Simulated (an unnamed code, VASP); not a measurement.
# One calculation of HgS, two programs

```xyz
6
Lattice="4.1389 0.0000 0.0000 -2.0694 3.5844 0.0000 0.0000 0.0000 9.4078" Properties=species:S:1:pos:R:3 pbc="T T T"
Hg    2.9391    0.0000    6.2718
Hg   -1.4696    2.5454    3.1359
Hg    0.5999    1.0390    0.0000
S     2.0686    0.0000    1.5680
S    -1.0343    1.7915    7.8398
S     1.0351    1.7929    4.7039
```

Alike in both runs: functional PBEsol; k mesh 9 × 9 × 4; occupations gaussian, width 0.02 eV; no spin polarisation.

The unnamed code relaxed the structure, and its values are those at the end. VASP's run is a single point on that final structure, the one shown.

|  | VASP | unnamed code |
| --- | --- | --- |
| version | VASP 6.6.1 | unnamed code |
| potentials or method | VASP PAW PBE potentials, release 64 (Hg, S), cutoff 500 eV | scalar-relativistic, plane waves, PAW |
| valence electrons in the cell | 54 | 78 |

```tsv
	VASP	unnamed code	unnamed code less VASP
gap on the k mesh at the Fermi level (eV)	1.25	1.23	-0.017
least direct gap on the mesh (eV)	1.28	1.26	-0.017
pressure (GPa)	0.5	0.0	-0.48
rms of the force components (eV/Å)	0.035	0.001	-0.0340
```

VASP's potentials were made for PBE, not for PBEsol. VASP's potentials hold 54 valence electrons a cell and the unnamed code's 78, so a difference there can come from the potentials and not from the codes.

Neither program's run includes spin-orbit coupling.

Run times:

|  | unnamed code | VASP |
| --- | --- | --- |
| wall time | 133 s | not given |
| run on | 1 thread | 1 core |
| processor | not recorded | Intel Xeon Platinum 8488C (Sapphire Rapids) |
| launch command | `dft run input.yaml --threads 1 --pin off --max-ram 3072MiB --backend cpu --events-out ev --progress --plain --runs-dir out` | `mpirun -np 1 vasp_std > vasp.out` |

Each run was timed once on a shared host, so it is rough. The unnamed code's time covers its whole relaxation, of 6 steps. The unnamed code was a development build. These times show the scale of the cost.
